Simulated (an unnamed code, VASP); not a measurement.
## One calculation of ReS3, two programs

The input INCAR:

```
  ALGO = All
  EDIFF = 1E-7
  EDIFFG = -0.08
  ENCUT = 520
  GGA = PE
  GGA_COMPAT = F
  IBRION = 2
  ISEARCH = 1
  ISIF = 3
  ISMEAR = 0
  ISPIN = 2
  KPAR = 4
  LASPH = T
  LCHARG = F
  LMAXMIX = 4
  LORBIT = 11
  LREAL = F
  LWAVE = F
  MAGMOM = 1 0 0 0
  NELM = 300
  NELMIN = 4
  NSW = 36
  PREC = Accurate
  SIGMA = 0.15
```

KPOINTS

```
k-points
0
Gamma
  4 4 2
```

POSCAR

```
ReS3
1.0
    3.6770108000      0.0000000000      0.0000000000
    0.0000000000      3.6770108000      0.0000000000
    0.0000000000      0.0000000000      7.9624556500
Re S
1 3
Direct
    0.0000000000      0.0000000000      0.5000000000
    0.0000000000      0.0000000000      0.7544329300
    0.0000000000      0.0000000000      0.2455670700
    0.0000000000      0.0000000000      0.0000000000
```

Input for the unnamed code:

```yaml
crystal:
  lattice:
    - [3.6770108, 0.0, 0.0]
    - [0.0, 3.6770108, 0.0]
    - [0.0, 0.0, 7.96245565]
  atoms:
    - { symbol: Re, position: [0.0, 0.0, 0.5], spin: 1.0 }
    - { symbol: S, position: [0.0, 0.0, 0.75443293] }
    - { symbol: S, position: [0.0, 0.0, 0.24556707] }
    - { symbol: S, position: [0.0, 0.0, 0.0] }
basis:
  ecutwfc: 420
kpoints:
  mp_grid: { grid: [4, 4, 2] }
hamiltonian:
  xc: pbe
scf:
  occupations: { method: gaussian, width: 0.15 }
  lower_state_search: "off"
output:
  forces: true
  stress: true
  eigenvalues: true
  populations: true
magnetization:
  spin_polarized: true
relax:
  adjacent_minimum: "off"
  f_tol: 0.08
  max_steps: 16
  cell: { stress_tol: 0.8 }
```

Alike in both runs: task relaxation of cell and atoms; functional PBE; k mesh 4 × 4 × 2; occupations gaussian, width 0.15 eV; collinear spin.

|  | VASP | unnamed code |
| --- | --- | --- |
| version | VASP 6.6.1 | unnamed code |
| potentials or method | VASP PAW PBE potentials, release 64 (Re, S) | scalar-relativistic, plane waves, PAW |
| plane-wave cutoff (eV) | 520 | 420 |
| valence electrons in the cell | 25 | 33 |

```csv
,VASP,unnamed code,unnamed code less VASP
"gap on the k mesh at the Fermi level, each at its own relaxed structure (eV)",none,none,-
net moment per atom (μB),0.00,0.00,0.000
relaxed volume (Å³/atom),16.76,16.86,+0.093
relaxed length of the cell vector where the two differ most in proportion (Å),10.020,10.040,+0.0203
```

A gap of «none» marks a metal or a gap that the smearing closes. VASP's potentials hold 25 valence electrons a cell and the unnamed code's 33, so a difference there can come from the potentials and not from the codes. The unnamed code's warnings: seeded moment not kept.

The k mesh is coarse, so the values compare programs but aren't converged. Spin-orbit coupling is off throughout. Noted on VASP's run: the volume moved by over 15 %.

Time and hardware:

|  | unnamed code | VASP |
| --- | --- | --- |
| wall time | 68 s | not given |
| run on | 1 thread | 4 cores (one MPI rank each) |
| processor | Intel Xeon Platinum 8488C (Sapphire Rapids) | Intel Xeon Platinum 8259CL (Skylake/Cascade Lake) |
| launch command | `dft run input.yaml --threads 1 --pin off --max-ram 2560MiB --backend cpu --events-out ev --progress --plain --runs-dir out` | `mpirun -np 4 vasp_std > vasp.out` |

Each run was timed once on a host shared with other jobs, which can slow it. The unnamed code's time covers its whole relaxation, of 16 steps. The unnamed code was a development build.
